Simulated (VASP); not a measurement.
Wanted: the native input for a VASP 6.6.1 run.

```yaml
Task: single point
Functional: PBE
Potentials_or_basis: VASP PAW PBE potentials, release 64 (Na_pv, B)
Cutoff: 500 eV
k_mesh: 4 × 4 × 4
Occupations: gaussian, width 0.2 eV
Spin: no spin polarisation
Dipole_correction: no
Further_INCAR_settings: ALGO = Normal; EDIFF = 1e-06; NBANDS = 30
```

The structure of NaB4 lies in POSCAR:

```
NaB4
1.0
    5.1440608699      0.0000000030      0.0000000000
   -2.5720304375      4.4548873904      0.0000000000
    0.0000000000      0.0000000000      4.7775753864
Na B
2 8
Direct
    0.3333333333      0.6666666667      0.5000000000
    0.6666666667      0.3333333333      0.5000000000
    0.0000000000      0.0000000000      0.8332860423
    0.0000000000      0.0000000000      0.1667139577
    0.6598404686      0.0000000000      0.0000000000
    0.0000000000      0.6598404686      0.0000000000
    0.3401595314      0.3401595314      0.0000000000
    0.0000000000      0.0000000000      0.5000000000
    0.3333333333      0.6666666667      0.0000000000
    0.6666666667      0.3333333333      0.0000000000
```

The cell was generated, and may not be a known phase.

These files were run (other wordings do the same):

INCAR

```
  PREC = Accurate
  ENCUT = 500
  EDIFF = 1E-6
  ISMEAR = 0
  SIGMA = 0.2
  LREAL = False
  LASPH = True
  NELM = 120
  ALGO = Normal
  ISIF = 2
  LWAVE = False
  LCHARG = True
  GGA = PE
  LELF = True
  LVHAR = True
  NBANDS = 30
  GGA_COMPAT = False
```

KPOINTS

```
Automatic mesh
0
Gamma
  4 4 4
```

Potentials or basis: VASP PAW PBE potentials, release 64 (Na_pv, B).

Launch:

```sh
$ cat potpaw_PBE.64/Na_pv/POTCAR potpaw_PBE.64/B/POTCAR > POTCAR
$ mpirun -np 1 vasp_std > vasp.out
```

It gave:

- Pressure: 0.2 GPa
- Largest force: 0.048 eV/Å
- Band gap on the k mesh: zero (bands 19 and 20 overlap by 2.14 eV)

Run time: 75 s on 1 thread of Intel Xeon 8259CL, with other jobs on the host, peak memory 0.22 GiB.
